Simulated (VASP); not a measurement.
# Si30C (a cell with a defect) in VASP: a series of runs

Si30C (a cell with a defect) is run at these levels: LDA, PBE; tasks: single point.

All numbers are computed with VASP 6.6.1; they aren't measurements. Logs are shortened: lines on timing, memory, paths and dates and some standing lists are left out, and cuts for length are marked.

## (1) The cell of the first run

The cell holds a defect, 31 atoms: a = 9.474 Å, b = 9.474 Å, c = 9.474 Å, α = 109.47°, β = 109.47°, γ = 109.47°.

## (2) Single point, LDA

Input file INCAR:

```
ALGO = Normal ; EDIFF = 1E-6
ENCUT = 520 ; GGA = CA
GGA_COMPAT = F ; ISIF = 2
ISMEAR = -1 ; LASPH = T
LCHARG = T ; LELF = T
LREAL = Auto ; LVHAR = T
LWAVE = F ; NBANDS = 83
NELM = 120 ; PREC = Accurate
SIGMA = 0.01
```

Input file KPOINTS:

```
Automatic mesh
0
Gamma
  1 1 1
  0.25 0.25 0.25
```

Input file POSCAR:

```
Si30C
1.0
   -5.4697269700      5.4697269700      5.4697269700
    5.4697269700     -5.4697269700      5.4697269700
    5.4697269700      5.4697269700     -5.4697269700
Si C
30 1
Direct
    0.0050490400     -0.0010303500      0.2486237300
    0.0050219500      0.2469480400      0.0005804100
    0.0014477500      0.5014073200      0.7494298000
    0.0014702900      0.7477745300      0.5030584800
    0.2545563600      0.0008499600      0.0025205400
    0.2594905600      0.2533437100      0.7575150900
    0.2594868600      0.7558689000      0.2550478900
    0.5074867100      0.0038435600      0.7510586500
    0.5191138600      0.2918976400      0.5030574000
    0.5191000900      0.5013991300      0.2935591000
    0.5075548600      0.7494689300      0.0055764200
    0.7551084900      0.0019620500      0.5030807700
    0.7551057900      0.2550390300      0.2566879700
    0.7551051400      0.5014086800      0.0036331600
    0.7286060400      0.7108991900      0.7125515100
    0.0065712300      0.0024525900      0.5030530600
   -0.0078147500      0.2417463400      0.2433710000
    0.0065829200      0.5014110300      0.0041263800
    0.0014524100      0.7517368300      0.7533838900
    0.2662211600      0.0193285100      0.2621170800
    0.2662159000      0.2604460700      0.0209921600
    0.2518839000      0.5014075900      0.7629892700
    0.2518430800      0.7610620700      0.5030368200
    0.5055298400      0.0003609800      0.0020059600
    0.5071887100      0.2602683600      0.7440127500
    0.5071770600      0.7423604300      0.2619514800
    0.7483000900     -0.0165188100      0.7442008900
    0.7511276300      0.2510774000      0.5030494100
    0.7511190600      0.5014058200      0.2527581600
    0.7483276800      0.7425458300     -0.0148523600
    0.5744117400      0.5013921000      0.5030521300
```

Potentials or basis: VASP PAW LDA potentials, release 64 (Si, C).

Command:

```console
cat potpaw_LDA.64/Si/POTCAR potpaw_LDA.64/C/POTCAR > POTCAR
mpirun -np 1 vasp_std > vasp.out
```

OUTCAR:

```text
EDIFF = 1E-6
   ENCUT = 520
   GGA = CA
   ISIF = 2
   ISMEAR = -1
   LASPH = T
   LREAL = Auto
   NELM = 120
   PREC = Accurate

 ion  position               nearest neighbor table
   1  0.005  0.999  0.249-  17 2.36  20 2.37  16 2.39  30 2.45
   2  0.005  0.247  0.001-  17 2.36  21 2.37  18 2.39  27 2.45
   3  0.001  0.501  0.749-  22 2.33  19 2.36  28 2.36  18 2.40
   4  0.001  0.748  0.503-  23 2.33  29 2.36  19 2.36  16 2.40
   5  0.255  0.001  0.003-  20 2.37  21 2.37  19 2.37  24 2.38
   6  0.259  0.253  0.758-  22 2.36  25 2.37  16 2.39  21 2.45
[... 8 lines left out ...]
  15  0.729  0.711  0.713-  31 1.88  19 2.36  27 2.43  30 2.43
  16  0.007  0.002  0.503-  12 2.38   6 2.39   1 2.39   4 2.40
  17  0.992  0.242  0.243-  13 2.33   2 2.36   1 2.36
  18  0.007  0.501  0.004-  14 2.38   2 2.39   7 2.39   3 2.40
  19  0.001  0.752  0.753-  15 2.36   3 2.36   4 2.36   5 2.37
  20  0.266  0.019  0.262-   5 2.37   1 2.37   9 2.43   7 2.45
  21  0.266  0.260  0.021-   5 2.37   2 2.37  10 2.43   6 2.45
  22  0.252  0.501  0.763-   3 2.33  11 2.36   6 2.36
  23  0.252  0.761  0.503-   4 2.33   7 2.36   8 2.36
  24  0.506  0.000  0.002-   5 2.38  11 2.39   8 2.39  13 2.40
  25  0.507  0.260  0.744-  14 2.37   6 2.37   9 2.43   8 2.45
  26  0.507  0.742  0.262-  12 2.37   7 2.37  10 2.43  11 2.45
  27  0.748  0.983  0.744-  12 2.37   8 2.37  15 2.43   2 2.45
  28  0.751  0.251  0.503-   9 2.36  13 2.36   3 2.36  12 2.37
  29  0.751  0.501  0.253-  10 2.36  13 2.36   4 2.36  14 2.37
  30  0.748  0.743  0.985-  14 2.37  11 2.37  15 2.43   1 2.45
  31  0.574  0.501  0.503-  10 1.88   9 1.88  15 1.88

  LATTYP: Found a body centered cubic cell.
 ALAT       =    10.9394539400

  Lattice vectors:

 A1 = (  -5.4697269700,   5.4697269700,   5.4697269700)
 A2 = (   5.4697269700,  -5.4697269700,   5.4697269700)
 A3 = (   5.4697269700,   5.4697269700,  -5.4697269700)

Analysis of symmetry for initial positions (statically):
=====================================================================
 Subroutine PRICEL returns:
 Original cell was already a primitive cell.

 Routine SETGRP: Setting up the symmetry group for a
 body centered cubic supercell.

 Subroutine GETGRP returns: Found  1 space group operations
 (whereof  1 operations were pure point group operations)
 out of a pool of 48 trial point group operations.

The static configuration has the point symmetry C_1 .

Analysis of symmetry for dynamics (positions and initial velocities):
=====================================================================
 Subroutine PRICEL returns:
 Original cell was already a primitive cell.

 Routine SETGRP: Setting up the symmetry group for a
 body centered cubic supercell.

 Subroutine GETGRP returns: Found  1 space group operations
 (whereof  1 operations were pure point group operations)
 out of a pool of 48 trial point group operations.

The dynamic configuration has the point symmetry C_1 .

 Subroutine INISYM returns: Found  1 space group operations
 (whereof  1 operations are pure point group operations),
 and found     1 'primitive' translations

----------------------------------------------------------------------------------------

                                     Primitive cell

  volume of cell :     654.5713

  direct lattice vectors                    reciprocal lattice vectors
    -5.469726970  5.469726970  5.469726970     0.000000000  0.091412241  0.091412241
     5.469726970 -5.469726970  5.469726970     0.091412241  0.000000000  0.091412241
     5.469726970  5.469726970 -5.469726970     0.091412241  0.091412241  0.000000000

  length of vectors
     9.473845016  9.473845016  9.473845016     0.129276431  0.129276431  0.129276431

  position of ions in fractional coordinates (direct lattice)
     0.005049040  0.998969650  0.248623730
     0.005021950  0.246948040  0.000580410
     0.001447750  0.501407320  0.749429800
     0.001470290  0.747774530  0.503058480
     0.254556360  0.000849960  0.002520540
     0.259490560  0.253343710  0.757515090
[... 23 lines left out ...]
     0.748327680  0.742545830  0.985147640
     0.574411740  0.501392100  0.503052130

  ion indices of the primitive-cell ions
   primitive index   ion index
                 1           1
                 2           2
                 3           3
                 4           4
                 5           5
                 6           6
[... 23 lines left out ...]
                30          30
                31          31

----------------------------------------------------------------------------------------

 KPOINTS: Automatic mesh

Automatic generation of k-mesh.
 Grid dimensions read from file:
 generate k-points for:    1    1    1

 Generating k-lattice:

  Cartesian coordinates                     Fractional coordinates (reciprocal lattice)
     0.000000000  0.091412241  0.091412241     1.000000000  0.000000000  0.000000000
     0.091412241  0.000000000  0.091412241     0.000000000  1.000000000  0.000000000
     0.091412241  0.091412241  0.000000000     0.000000000  0.000000000  1.000000000

  Length of vectors
     0.129276431  0.129276431  0.129276431

  Shift w.r.t. Gamma in fractional coordinates (k-lattice)
     0.250000000  0.250000000  0.250000000

 Subroutine IBZKPT returns following result:
 ===========================================

 Found      1 irreducible k-points:

 Following reciprocal coordinates:
            Coordinates               Weight
  0.250000  0.250000  0.250000      2.000000
   k-points           NKPTS =      1   k-points in BZ     NKDIM =      1   number of bands    NBANDS=     83
   number of dos      NEDOS =    301   number of ions     NIONS =     31
   total plane-waves  NPLWV = 343000
   dimension x,y,z NGX =    70 NGY =   70 NGZ =   70
   dimension x,y,z NGXF=   140 NGYF=  140 NGZF=  140
   ions per type =              30   1
   NGX,Y,Z   is equivalent  to a cutoff of  12.28, 12.28, 12.28 a.u.
   NGXF,Y,Z  is equivalent  to a cutoff of  24.57, 24.57, 24.57 a.u.
 SYSTEM =  unknown system
   PREC   = accura    normal or accurate (medium, high low for compatibility)
   ISTART =      0    job   : 0-new  1-cont  2-samecut
   ICHARG =      2    charge: 1-file 2-atom 10-const
   ISPIN  =      1    spin polarized calculation?
   LNONCOLLINEAR =      F non collinear calculations
   LSORBIT =      F    spin-orbit coupling
   LASPH  =      T    aspherical Exc in radial PAW
   ENCUT  =  520.0 eV  38.22 Ry    6.18 a.u.  17.62 17.62 17.62*2*pi/ulx,y,z
   NELM   =    120;   NELMIN=  2; NELMDL= -5     # of ELM steps
   EDIFF  = 0.1E-05   stopping-criterion for ELM
   LREAL  =      T    real-space projection
   EDIFFG = 0.1E-04   stopping-criterion for IOM
   NSW    =      0    number of steps for IOM
   IBRION =     -1    ionic relax: 0-MD 1-quasi-New 2-CG
   NFREE  =      0    steps in history (QN), initial steepest desc. (CG)
   ISIF   =      2    stress and relaxation
   ISYM   =      2    0-nonsym 1-usesym 2-fastsym
   POTIM  = 0.5000    time-step for ionic-motion
   TEBEG  =    0.0;   TEEND  =   0.0 temperature during run
   PSTRESS=    0.0 pullay stress
   NELECT =     124.0000    total number of electrons
   NUPDOWN=      -1.0000    fix difference up-down
   EMIN   =  10.00;   EMAX   =-10.00  energy-range for DOS
   EFERMI =   0.00;   METHOD = LEGACY
   ISMEAR =    -1;   SIGMA  =   0.01  broadening in eV -4-tet -1-fermi 0-gaus
   EFERMI_NEDOS =   21; number of points for ismear=-14 and -15
   IALGO  =     38    algorithm
   IMIX   =      4    mixing-type and parameters
     AMIX     =   0.40;   BMIX     =  1.00
     AMIX_MAG =   1.60;   BMIX_MAG =  1.00
  volume/ion in A,a.u.               =      21.12       142.49
  Fermi-wavevector in a.u.,A,eV,Ry     =   0.940221  1.776759 12.027750  0.884015
  Thomas-Fermi vector in A             =   2.067611
   LORBIT       =      0    0 simple, 1 ext, 2 COOP (PROOUT), +10 PAW based schemes
   GGA     = CA    functional components
   LHFCALC =     F    Hartree Fock is set to
   AEXX    =    0.0000 exact exchange contribution
   IVDW    =     0    specifies the selected vdW correction
   LEPSILON=     F    determine dielectric tensor
   LRPA    =     F    only Hartree local field effects (RPA)
 non-spin polarized calculation
  energy-cutoff  :      520.00
  volume of cell :      654.57
 maximum number of plane-waves:     17604
 NGX is ok and might be reduce to    70
   NGX = 35   NGY = 35   NGZ = 35

 number of electron     124.0000000 magnetization

 Free energy of the ion-electron system (eV)
  ---------------------------------------------------
  ext. energy  EPLUGINS =         0.00000000
  ---------------------------------------------------
  free energy    TOTEN  =      -181.30659445 eV

  energy without entropy =     -181.30659375  energy(sigma->0) =     -181.30659410

 E-fermi :   5.3995     XC(G=0):  -9.3302

 val. band max:        5.2628659850   @ k =   0.2500   0.2500   0.2500
 cond. band min:       5.5429943794   @ k =   0.2500   0.2500   0.2500
 fundamental gap:      0.2801283944
 Fermi energy:         5.3995201680

 k-point     1 :       0.2500    0.2500    0.2500
  band No.  band energies     occupation
      1      -6.8993      2.00000
      2      -5.8778      2.00000
      3      -5.8775      2.00000
      4      -5.7436      2.00000
      5      -5.0074      2.00000
      6      -4.1169      2.00000
[... 66 lines left out ...]
     73       6.7480      0.00000
     74       6.8037      0.00000
 [bands above 74 left out]

------------------------ aborting loop because EDIFF is reached ----------------------------------------

  FORCE on cell =-STRESS in cart. coord.  units (eV):
  Direction    XX          YY          ZZ          XY          YZ          ZX
  --------------------------------------------------------------------------------------
  -------------------------------------------------------------------------------------
  Total      -21.2715714    -21.2565400    -21.2723852     -5.1540817      5.1538335     -5.1656033
  in kB      -52.0658809    -52.0290889    -52.0678727    -12.6155138     12.6149064    -12.6437150
  external PRESSURE =     -52.0542808 kB  Pullay stress =       0.0000000 kB

 VOLUME and BASIS-vectors are now :
 -----------------------------------------------------------------------------
  energy-cutoff  :      520.00
  volume of cell :      654.57
      direct lattice vectors                 reciprocal lattice vectors
    -5.469726970  5.469726970  5.469726970     0.000000000  0.091412241  0.091412241
     5.469726970 -5.469726970  5.469726970     0.091412241  0.000000000  0.091412241
     5.469726970  5.469726970 -5.469726970     0.091412241  0.091412241  0.000000000

 POSITION                                       TOTAL-FORCE (eV/Angst)
 -----------------------------------------------------------------------------------
      6.79638     -4.07657      4.13180         0.008297      0.000867      0.012393
      1.32644     -1.32009      1.37503         0.007014      0.015093      0.000242
      6.83382      1.36453     -1.34870        -0.001956     -0.009465      0.000397
      6.83367     -1.33049      1.34657        -0.003930      0.001873     -0.007706
     -1.37392      1.40149      1.38322         0.014157      0.001369      0.001553
      4.10978      4.17702     -1.33834        -0.000544     -0.008459      0.012251
[... 23 lines left out ...]
      5.35686      5.42011      2.76618        -0.009446      0.000939     -0.026044
      2.35216      3.15096      3.13280        -0.077145      0.063584      0.069707
 -----------------------------------------------------------------------------------
    total drift:                               -0.008537     -0.015079     -0.001463

  FREE ENERGIE OF THE ION-ELECTRON SYSTEM (eV)
  ---------------------------------------------------
  free  energy   TOTEN  =      -181.3065944463 eV

  energy  without entropy=     -181.3065937486  energy(sigma->0) =     -181.30659410
```

Wall time 1.8 min (1 thread of Intel Xeon (Emerald Rapids), shared host); peak memory 0.5 GiB.

What came out:

- Free energy: -181.3066 eV
- Pressure: -5.2 GPa
- Largest force: 0.129 eV/Å

Forces in eV/Å, atoms in the order of the input:
```
Si   0.008  0.001  0.012
Si   0.007  0.015  0.000
Si  -0.002 -0.009  0.000
Si  -0.004  0.002 -0.008
Si   0.014  0.001  0.002
Si  -0.001 -0.008  0.012
Si   0.002  0.015 -0.007
Si  -0.012  0.002 -0.007
Si   0.010 -0.006  0.100
Si   0.010  0.103 -0.008
Si  -0.011 -0.008 -0.001
Si  -0.005  0.001 -0.017
Si   0.009  0.002  0.009
Si  -0.004 -0.016  0.001
Si  -0.099 -0.006 -0.009
Si  -0.001  0.000 -0.001
Si  -0.068 -0.078 -0.075
Si  -0.001 -0.002  0.002
Si  -0.021 -0.025 -0.027
Si   0.000 -0.026  0.009
Si   0.001  0.009 -0.026
Si   0.076  0.069 -0.074
Si   0.079 -0.076  0.069
Si   0.000  0.000  0.001
Si   0.026  0.000  0.005
Si   0.026  0.009 -0.001
Si  -0.007 -0.029  0.000
Si   0.027 -0.025  0.020
Si   0.028  0.021 -0.025
Si  -0.009  0.001 -0.026
C   -0.077  0.064  0.070
```

Stress tensor (GPa, compression positive):
```
-5.21 -1.26 -1.26
-1.26 -5.20  1.26
-1.26  1.26 -5.21
```

Levels at points of the mesh, in eV from the Fermi level:
```csv
k point,band 58,band 59,band 60,band 61,band 62,band 63,band 64,band 65,band 66,band 67
"(0.25, 0.25, 0.25)",-1.15,-1.01,-1.01,-0.95,-0.14,0.14,0.14,0.85,1.01,1.01
```

Caveat: the k points lie up to 0.81 Å⁻¹ apart, too coarse for converged energies, forces and pressures.

## (3) Single point, PBE

Input file INCAR:

```
SYSTEM = Si30C
PREC = Accurate
ENCUT = 520
EDIFF = 1E-6
ISMEAR = -1
SIGMA = 0.01
LREAL = Auto
LASPH = .True.
NELM = 120
ALGO = Normal
ISIF = 2
LWAVE = .False.
LCHARG = .False.
GGA = PE
NBANDS = 83
GGA_COMPAT = .False.
```

KPOINTS is that of step 2.

Input file POSCAR:

```
Si30C
1.0
   -5.4697269700      5.4697269700      5.4697269700
    5.4697269700     -5.4697269700      5.4697269700
    5.4697269700      5.4697269700     -5.4697269700
Si C
30 1
Direct
    0.0092229466      0.0179731092      0.2591716200
    0.0092720350      0.2588780953      0.0182833623
    0.0064619313      0.5000633514      0.7506809796
    0.0064637596      0.7503188957      0.5003204941
    0.2520105679      0.0011080992      0.0013635050
    0.2504122249      0.2591427338      0.7415263179
    0.2504657010      0.7412167046      0.2594528041
    0.4913425322     -0.0178715502      0.7412911142
    0.5056742348      0.2398583160      0.5003287212
    0.5057645501      0.5001052182      0.2406694168
    0.4913289118      0.7409296702     -0.0176109339
    0.7509717619     -0.0010203434      0.5003449925
    0.7561570299      0.2497707852      0.2500505980
    0.7509969003      0.5000701159     -0.0006885170
    0.7654985382      0.7598438684      0.7600780666
    0.0024947315     -0.0005208669      0.5003462723
    0.0289253012      0.2905644118      0.2908544629
    0.0025106372      0.5000435150     -0.0001767913
    0.0025110028      0.7464359780      0.7467145111
    0.2499616539     -0.0024726097      0.2522141430
    0.2501048969      0.2520882683     -0.0020259695
    0.2384158308      0.5000438806      0.7098229987
    0.2384731463      0.7095589088      0.5003451754
    0.5030487838      0.0005901574      0.0009222581
    0.4980917722      0.2456462649      0.7484421110
    0.4980999079      0.7480638471      0.2458960945
    0.7525035569      0.0025007647      0.7547818241
    0.7561671767      0.2536660436      0.5003648290
    0.7561013598      0.5000471715      0.2539493301
    0.7525026427      0.7544616985      0.0027325861
    0.1834446226      0.5000351965      0.5003302752
```

Potentials or basis: VASP PAW PBE potentials, release 64 (Si, C).

Command:

```console
cat potpaw_PBE.64/Si/POTCAR potpaw_PBE.64/C/POTCAR > POTCAR
mpirun -np 1 vasp_std > vasp.out
```

Run time: 3.9 min. Hardware: 1 thread of Intel Xeon 8481C, shared host; peak memory 0.65 GiB.

Results (log left out):

```
Free energy   : -165.1043 eV
Pressure      : -2.1 GPa
Largest force : 0.019 eV/Å
```

Forces on the atoms (eV/Å):
```
Si   0.000  0.002 -0.002
Si   0.002 -0.002  0.001
Si   0.002 -0.001 -0.001
Si   0.002 -0.001  0.000
Si  -0.005  0.002  0.002
Si  -0.001 -0.001 -0.003
Si  -0.003 -0.004 -0.002
Si   0.002  0.003  0.000
Si   0.002 -0.002  0.004
Si   0.000  0.003 -0.001
Si   0.003  0.000  0.003
Si  -0.002  0.002  0.004
Si   0.000 -0.001 -0.003
Si  -0.001  0.004  0.001
Si  -0.003  0.001  0.000
Si   0.003 -0.003 -0.001
Si  -0.015 -0.008 -0.008
Si   0.002 -0.002 -0.002
Si  -0.005 -0.001 -0.002
Si   0.000  0.002 -0.005
Si  -0.001 -0.004  0.002
Si   0.007  0.014 -0.008
Si   0.007 -0.006  0.010
Si   0.001 -0.004 -0.003
Si  -0.001  0.001 -0.005
Si  -0.001 -0.004  0.000
Si   0.004  0.000  0.002
Si   0.001 -0.001  0.005
Si   0.001  0.006  0.000
Si   0.004  0.000  0.000
C   -0.006  0.005  0.010
```

Stress tensor (GPa, compression positive):
```
-2.14 -1.29 -1.29
-1.29 -2.14  1.29
-1.29  1.29 -2.14
```

Levels at points of the mesh, in eV from the Fermi level:
```tsv
k point	band 59	band 60	band 61	band 62	band 63	band 64	band 65	band 66
(0.25, 0.25, 0.25)	-1.05	-1.05	-0.99	-0.13	0.14	0.14	0.90	1.08
```

Caveat: the k points lie up to 0.81 Å⁻¹ apart, too coarse for converged energies, forces and pressures.
